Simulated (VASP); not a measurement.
# Ni (P2_1/m) in VASP: single point with LDA

Aim: the single point of Ni with LDA.

Program: VASP 6.6.1. These are calculated values, not measurements. Logs are shortened: lines on timing, memory, paths and dates and some standing lists are left out, and cuts for length are marked.

### 1 The cell of the first run

It takes space group P2_1/m (No. 11, monoclinic). Conventional cell: a = 2.354 Å, b = 3.844 Å, c = 2.354 Å, α = 90.00°, β = 109.47°, γ = 90.00°. Ni (site symmetry m) has 14 Ni at 2.24 to 2.90 Å within 3.0 Å.

### 2 Single point, LDA (atoms displaced along several vibrational modes)

INCAR

```
SYSTEM = Ni
  ALGO = Fast
  EDIFF = 1E-7
  ENCUT = 520
  GGA = CA
  ISIF = 2
  ISMEAR = 0
  LASPH = .True.
  LCHARG = .True.
  LELF = .True.
  LREAL = .False.
  LVHAR = .True.
  LWAVE = .False.
  NBANDS = 17
  NELM = 100
  PREC = Accurate
  SIGMA = 0.15
```

KPOINTS

```
k-points
0
Gamma
  20 20 12
  0 0 0
```

POSCAR

```
Ni
1.0
   -1.3590661858      1.3590661858      1.3590661858
    1.3590661858     -1.3590661858      1.3590661858
    2.7181323716      2.7181323716      0.0000000000
Ni
2
Direct
   -0.0099067830     -0.0730178025      0.0000000000
    0.5099067830      0.5730178025      0.5000000000
```

Potentials or basis: VASP PAW LDA potentials, release 64 (Ni).

Run with:

```sh
> cat potpaw_LDA.64/Ni/POTCAR > POTCAR
> mpirun -np 1 vasp_std > vasp.out
```

OUTCAR:

```text
SYSTEM = Ni
   EDIFF = 1E-7
   ENCUT = 520
   GGA = CA
   ISIF = 2
   ISMEAR = 0
   LASPH = .True.
   LREAL = .False.
   NELM = 100
   PREC = Accurate

 ion  position               nearest neighbor table
   1  0.990  0.927  0.000-   2 2.24   2 2.24   2 2.50   2 2.50   2 2.56   2 2.56   2 2.90   2 2.90

   2  0.510  0.573  0.500-   1 2.24   1 2.24   1 2.50   1 2.50   1 2.56   1 2.56   1 2.90   1 2.90

  LATTYP: Found a base centered orthorhombic cell.
 ALAT       =     2.7181323716
 B/A-ratio  =     1.4142135624
 C/A-ratio  =     1.4142135624

  Lattice vectors:

 A1 = (  -1.3590661858,   1.3590661858,   1.3590661858)
 A2 = (   1.3590661858,  -1.3590661858,   1.3590661858)
 A3 = (   2.7181323716,   2.7181323716,   0.0000000000)

Analysis of symmetry for initial positions (statically):
=====================================================================
 Subroutine PRICEL returns:
 Original cell was already a primitive cell.

 Routine SETGRP: Setting up the symmetry group for a
 base centered orthorhombic supercell.

 Subroutine GETGRP returns: Found  4 space group operations
 (whereof  2 operations were pure point group operations)
 out of a pool of  8 trial point group operations.

The static configuration has the point symmetry C_1h.
 The point group associated with its full space group is C_2h.

Analysis of symmetry for dynamics (positions and initial velocities):
=====================================================================
 Subroutine PRICEL returns:
 Original cell was already a primitive cell.

 Routine SETGRP: Setting up the symmetry group for a
 base centered orthorhombic supercell.

 Subroutine GETGRP returns: Found  4 space group operations
 (whereof  2 operations were pure point group operations)
 out of a pool of  8 trial point group operations.

The dynamic configuration has the point symmetry C_1h.
 The point group associated with its full space group is C_2h.

 Subroutine INISYM returns: Found  4 space group operations
 (whereof  2 operations are pure point group operations),
 and found     1 'primitive' translations

----------------------------------------------------------------------------------------

                                     Primitive cell

  volume of cell :      20.0822

  direct lattice vectors                    reciprocal lattice vectors
    -1.359066186  1.359066186  1.359066186    -0.183949835  0.183949835  0.367899669
     1.359066186 -1.359066186  1.359066186     0.183949835 -0.183949835  0.367899669
     2.718132372  2.718132372  0.000000000     0.183949835  0.183949835  0.000000000

  length of vectors
     2.353971685  2.353971685  3.844019664     0.450583233  0.450583233  0.260144351

  position of ions in fractional coordinates (direct lattice)
     0.990093217  0.926982198  0.000000000
     0.509906783  0.573017802  0.500000000

  ion indices of the primitive-cell ions
   primitive index   ion index
                 1           1
                 2           2

----------------------------------------------------------------------------------------

 KPOINTS: k-points

Automatic generation of k-mesh.
 Grid dimensions read from file:
 generate k-points for:   20   20   12

 Generating k-lattice:

  Cartesian coordinates                     Fractional coordinates (reciprocal lattice)
    -0.009197492  0.009197492  0.018394983     0.050000000  0.000000000  0.000000000
     0.009197492 -0.009197492  0.018394983     0.000000000  0.050000000  0.000000000
     0.015329153  0.015329153  0.000000000     0.000000000  0.000000000  0.083333333

  Length of vectors
     0.022529162  0.022529162  0.021678696

  Shift w.r.t. Gamma in fractional coordinates (k-lattice)
     0.000000000  0.000000000  0.000000000

 Subroutine IBZKPT returns following result:
 ===========================================

 Found   1414 irreducible k-points:

 Following reciprocal coordinates:
            Coordinates               Weight
  0.000000  0.000000  0.000000      1.000000
  0.050000  0.000000  0.000000      2.000000
  0.000000  0.050000  0.000000      2.000000
  0.100000  0.000000  0.000000      2.000000
  0.000000  0.100000  0.000000      2.000000
  0.150000  0.000000  0.000000      2.000000
[... 16 lines left out ...]
  0.100000  0.050000  0.000000      2.000000
  0.050000  0.100000  0.000000      2.000000
 [... further k-points ...]
   k-points           NKPTS =   1414   k-points in BZ     NKDIM =   1414   number of bands    NBANDS=     17
   number of dos      NEDOS =    301   number of ions     NIONS =      2
   total plane-waves  NPLWV =   9720
   dimension x,y,z NGX =    18 NGY =   18 NGZ =   30
   dimension x,y,z NGXF=    36 NGYF=   36 NGZF=   60
   ions per type =               2
   NGX,Y,Z   is equivalent  to a cutoff of  12.71, 12.71, 12.97 a.u.
   NGXF,Y,Z  is equivalent  to a cutoff of  25.42, 25.42, 25.95 a.u.
 SYSTEM =  Ni
   PREC   = accura    normal or accurate (medium, high low for compatibility)
   ISTART =      0    job   : 0-new  1-cont  2-samecut
   ICHARG =      2    charge: 1-file 2-atom 10-const
   ISPIN  =      1    spin polarized calculation?
   LNONCOLLINEAR =      F non collinear calculations
   LSORBIT =      F    spin-orbit coupling
   LASPH  =      T    aspherical Exc in radial PAW
   ENCUT  =  520.0 eV  38.22 Ry    6.18 a.u.   4.38  4.38  7.15*2*pi/ulx,y,z
   NELM   =    100;   NELMIN=  2; NELMDL= -5     # of ELM steps
   EDIFF  = 0.1E-06   stopping-criterion for ELM
   LREAL  =      F    real-space projection
   EDIFFG = 0.1E-05   stopping-criterion for IOM
   NSW    =      0    number of steps for IOM
   IBRION =     -1    ionic relax: 0-MD 1-quasi-New 2-CG
   NFREE  =      0    steps in history (QN), initial steepest desc. (CG)
   ISIF   =      2    stress and relaxation
   ISYM   =      2    0-nonsym 1-usesym 2-fastsym
   POTIM  = 0.5000    time-step for ionic-motion
   TEBEG  =    0.0;   TEEND  =   0.0 temperature during run
   PSTRESS=    0.0 pullay stress
   NELECT =      20.0000    total number of electrons
   NUPDOWN=      -1.0000    fix difference up-down
   EMIN   =  10.00;   EMAX   =-10.00  energy-range for DOS
   EFERMI =   0.00;   METHOD = LEGACY
   ISMEAR =     0;   SIGMA  =   0.15  broadening in eV -4-tet -1-fermi 0-gaus
   EFERMI_NEDOS =   21; number of points for ismear=-14 and -15
   IALGO  =     68    algorithm
   IMIX   =      4    mixing-type and parameters
     AMIX     =   0.40;   BMIX     =  1.00
     AMIX_MAG =   1.60;   BMIX_MAG =  1.00
  volume/ion in A,a.u.               =      10.04        67.76
  Fermi-wavevector in a.u.,A,eV,Ry     =   1.634861  3.089440 36.365260  2.672771
  Thomas-Fermi vector in A             =   2.726430
   LORBIT       =      0    0 simple, 1 ext, 2 COOP (PROOUT), +10 PAW based schemes
   GGA     = CA    functional components
   LHFCALC =     F    Hartree Fock is set to
   AEXX    =    0.0000 exact exchange contribution
   IVDW    =     0    specifies the selected vdW correction
   LEPSILON=     F    determine dielectric tensor
   LRPA    =     F    only Hartree local field effects (RPA)
 non-spin polarized calculation
 RMM-DIIS sequential band-by-band and
 Gauss-broadening in eV      SIGMA  =   0.15
  energy-cutoff  :      520.00
  volume of cell :       20.08
 maximum number of plane-waves:       554
 NGX is ok and might be reduce to    18
   NGX =  9   NGY =  9   NGZ = 15

 number of electron      20.0000020 magnetization

 Free energy of the ion-electron system (eV)
  ---------------------------------------------------
  ext. energy  EPLUGINS =         0.00000000
  ---------------------------------------------------
  free energy    TOTEN  =       -12.86546919 eV

  energy without entropy =      -12.81626460  energy(sigma->0) =      -12.84086689

 E-fermi :  10.0812     XC(G=0): -14.0833

 val. band max:       10.0810974353   @ k =   0.3000   0.1000   0.3333
 cond. band min:      10.0813306457   @ k =   0.3500   0.0500   0.0833
 fundamental gap:      0.0002332104
 Fermi energy:        10.0811995574

 k-point     1 :       0.0000    0.0000    0.0000
  band No.  band energies     occupation
      1       0.7050      2.00000
      2       5.2596      2.00000
      3       6.9461      2.00000
      4       7.6762      2.00000
      5       7.9800      2.00000
      6       8.0761      2.00000
[... 9 lines left out ...]
     16      34.3347      0.00000
     17      37.4157      0.00000

 k-point     2 :       0.0500    0.0000    0.0000
  band No.  band energies     occupation
      1       0.7877      2.00000
      2       5.3133      2.00000
      3       6.9480      2.00000
      4       7.6699      2.00000
      5       8.0202      2.00000
      6       8.0579      2.00000
[... 9 lines left out ...]
     16      34.7120      0.00000
     17      36.8868      0.00000

 k-point     3 :       0.0000    0.0500    0.0000
  band No.  band energies     occupation
      1       0.7873      2.00000
      2       5.3092      2.00000
      3       6.9529      2.00000
      4       7.7192      2.00000
      5       7.9682      2.00000
      6       8.0717      2.00000
[... 9 lines left out ...]
     16      35.3080      0.00000
     17      37.4166      0.00000

 k-point     4 :       0.1000    0.0000    0.0000
  band No.  band energies     occupation
      1       1.0338      2.00000
      2       5.4684      2.00000
      3       6.9493      2.00000
      4       7.6511      2.00000
      5       8.0010      2.00000
      6       8.1411      2.00000
[... 9 lines left out ...]
     16      35.3791      0.00000
     17      35.4647      0.00000
[... 343 lines left out ...]
      1       0.9242      2.00000
      2       5.3941      2.00000
      3       6.9072      2.00000
      4       7.7091      2.00000
      5       8.0180      2.00000
      6       8.0609      2.00000
[... 9 lines left out ...]
     16      35.9117      0.00000
     17      36.2723      0.00000

 k-point    23 :       0.1000    0.0500    0.0000
  band No.  band energies     occupation
      1       1.2221      2.00000
      2       5.5748      2.00000
      3       6.8681      2.00000
      4       7.6917      2.00000
      5       8.0121      2.00000
      6       8.1428      2.00000
[... 9 lines left out ...]
     16      34.7878      0.00000
     17      36.0910      0.00000

 k-point    24 :       0.0500    0.1000    0.0000
  band No.  band energies     occupation
      1       1.2207      2.00000
      2       5.5604      2.00000
      3       6.8876      2.00000
      4       7.8013      2.00000
      5       8.0241      2.00000
      6       8.0538      2.00000
[... 9 lines left out ...]
     16      34.9723      0.00000
     17      36.0215      0.00000

 [... further k-points ...]
[... 5 lines left out ...]
  --------------------------------------------------------------------------------------
  -------------------------------------------------------------------------------------
  Total        0.6965758      0.6965758     -0.1671985      0.2756009      0.2289994     -0.2289993
  in kB       55.5734202     55.5734202    -13.3392422     21.9876759     18.2697714    -18.2697675
  external PRESSURE =      32.6025327 kB  Pullay stress =       0.0000000 kB

 VOLUME and BASIS-vectors are now :
 -----------------------------------------------------------------------------
  energy-cutoff  :      520.00
  volume of cell :       20.08
      direct lattice vectors                 reciprocal lattice vectors
    -1.359066186  1.359066186  1.359066186    -0.183949835  0.183949835  0.367899669
     1.359066186 -1.359066186  1.359066186     0.183949835 -0.183949835  0.367899669
     2.718132372  2.718132372  0.000000000     0.183949835  0.183949835  0.000000000

 POSITION                                       TOTAL-FORCE (eV/Angst)
 -----------------------------------------------------------------------------------
     -0.08577      0.08577      2.60543        -0.050196      0.050196      1.011157
      1.44484      1.27329      1.47177         0.050196     -0.050196     -1.011157
 -----------------------------------------------------------------------------------
    total drift:                               -0.000000     -0.000000      0.000000

  FREE ENERGIE OF THE ION-ELECTRON SYSTEM (eV)
  ---------------------------------------------------
  free  energy   TOTEN  =       -12.8654691854 eV

  energy  without entropy=      -12.8162646035  energy(sigma->0) =      -12.84086689
```

Run time: 14 min. Hardware: 1 thread of Intel Xeon 8259CL, shared host; peak memory 0.47 GiB.

Results:

```
Free energy            : -12.8655 eV
Pressure               : 3.3 GPa
Largest force          : 1.014 eV/Å
Band gap on the k mesh : zero (bands 10 and 11 overlap by 0.81 eV)
```

Forces on the atoms (eV/Å):
```
Ni  -0.050  0.050  1.011
Ni   0.050 -0.050 -1.011
```

Levels at points of the mesh, in eV from the Fermi level:
```
           k point  band 7  band 8  band 9  band 10  band 11  band 12  band 13  band 14
(0.00, 0.00, 0.00)   -0.76   -0.71   -0.68    -0.51     0.24     0.26     7.34    20.18
(0.50, 0.00, 0.00)   -1.33   -0.50   -0.17    -0.16     2.10     2.42    11.29    11.72
(0.00, 0.50, 0.00)   -1.30   -0.45   -0.39    -0.28     1.55     3.04     9.92    10.63
(0.50, 0.50, 0.00)   -0.61   -0.08    0.22     0.38     1.11     6.85    10.66    10.72
(0.00, 0.00, 0.50)   -1.08   -1.08   -0.75    -0.75    -0.32    -0.32    16.70    16.70
(0.50, 0.00, 0.50)   -0.45   -0.45    0.20     0.20     0.43     0.43     7.33     7.33
(0.00, 0.50, 0.50)   -0.62   -0.62   -0.03    -0.03     1.21     1.21     6.97     6.97
(0.50, 0.50, 0.50)   -0.67   -0.67    0.30     0.30     4.75     4.75     8.45     8.45
```

Caveat: the cell differs from its parent crystal (atoms displaced along several vibrational modes); the stress differs along the axes, from -1 to 6 GPa; the run has no spin polarisation; forces of over 1 eV/Å act on the atoms, so gaps and moduli don't describe the material at rest. Spin polarisation is off, so any magnetic state and its effect on volume and gap are missing.
